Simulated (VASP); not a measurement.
Zr3H, 4 atoms in the cell. The cell holds a slab with vacuum, 4 atoms: a = 3.123 Å, b = 3.123 Å, c = 21.174 Å, α = 90.00°, β = 90.00°, γ = 90.00°. 

- Program: VASP 6.6.1
- Task: single point
- Functional: LDA
- Potentials or basis: VASP PAW LDA potentials, release 64 (Zr_sv, H)
- Cutoff: 400 eV
- k mesh: 9 × 9 × 1
- Occupations: gaussian, width 0.1 eV
- Spin: no spin polarisation
- Dipole correction: yes
- Further INCAR settings: ALGO = Normal; EDIFF = 1e-06; NBANDS = 26; NELMDL = -8

Potentials or basis: VASP PAW LDA potentials, release 64 (Zr_sv, H).

The run is started by

```console
$ cat potpaw_LDA.64/Zr_sv/POTCAR potpaw_LDA.64/H/POTCAR > POTCAR
$ mpirun -np 1 vasp_std > vasp.out
```

Hardware: 1 thread of Intel(R) Xeon(R) Processor (Emerald Rapids), on a shared host.

**Question.** Estimate the wall time of this run.

**Answer.** Wall time 2.8 min on 1 thread of Intel(R) Xeon(R) Processor (Emerald Rapids), with other jobs on the host, peak memory 0.23 GiB. Counts: scf iterations 36, k points 25.
